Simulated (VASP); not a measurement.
Here is a VASP 6.6.1 calculation.

File INCAR:

```
  PREC = Accurate
  ENCUT = 520
  EDIFF = 1E-6
  ISMEAR = -1
  SIGMA = 0.05
  LREAL = False
  LASPH = True
  NELM = 120
  ALGO = Normal
  ISIF = 2
  LWAVE = False
  LCHARG = True
  GGA = PS
  LELF = True
  LVHAR = True
  NBANDS = 21
  GGA_COMPAT = False
```

Contents of KPOINTS:

```
regular mesh
0
Gamma
  4 4 2
```

POSCAR

```
MgCdTe2
1.0
    3.2446380000      3.2446380000      0.0000000000
   -3.2446380000      3.2446380000      0.0000000000
    0.0000000000      0.0000000000      6.4451180000
Cd Te Mg
1 2 1
Direct
    0.9984320000      0.0078490000      0.0033460000
    0.4995040000      0.0006020000      0.2543270000
    0.9939950000      0.5021950000      0.7555290000
    0.4965990000      0.4962140000      0.5016010000
```

Potentials or basis: VASP PAW PBE potentials, release 64 (Cd, Te, Mg).

Launch:

```bash
$ cat potpaw_PBE.64/Cd/POTCAR potpaw_PBE.64/Te/POTCAR potpaw_PBE.64/Mg/POTCAR > POTCAR
$ mpirun -np 1 vasp_std > vasp.out
```

Task: Predict the pressure.

Result: 0.0 GPa.

Task: Estimate the band gap on the k mesh.

Result: 1.39 eV, direct.

Task: What does it give for the largest force?

Result: 0.308 eV/Å.

Stress tensor (GPa, compression positive):
```
 0.08 -0.21  0.06
-0.21  0.08 -0.04
 0.06 -0.04 -0.08
```

Caveat: the k points lie up to 0.49 Å⁻¹ apart; the PAW data sets were made with another functional, which shifts forces and pressure a little; spin-orbit coupling is left out, which moves the levels of the heavy elements.

The PBEsol single point behind this (4 atoms in its input) took 55 s on one MPI rank of Intel Xeon 6975P-C. The host was shared with other jobs.
